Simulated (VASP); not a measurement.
C, 4 atoms in the cell. Symmetry: Imma, No. 74, orthorhombic system. Conventional cell: a = 2.477 Å, b = 2.515 Å, c = 3.556 Å, α = 90.00°, β = 90.00°, γ = 90.00°. C (site symmetry mm2) has 4 C at 1.52 to 1.54 Å within 2.0 Å. 

```yaml
Program: VASP 6.6.1
Task: single point
Functional: LDA
Potentials_or_basis: VASP PAW LDA potentials, release 64 (C)
Cutoff: 600 eV
k_mesh: 10 × 6 × 10
Occupations: gaussian, width 0.02 eV
Spin: no spin polarisation
Dipole_correction: no
Further_INCAR_settings: ALGO = Normal; EDIFF = 1e-06; NBANDS = 16
```

Potentials or basis: VASP PAW LDA potentials, release 64 (C).

Command:

```bash
$ cat potpaw_LDA.64/C/POTCAR > POTCAR
$ mpirun -np 1 vasp_std > vasp.out
```

Hardware: 1 thread of Intel Xeon 8481C (shared host).

Estimate the wall time of this run.

Run time: 22 s on 1 thread of Intel Xeon 8481C, with other jobs on the host, peak memory 0.15 GiB. Counts: scf iterations 11, k points 144.
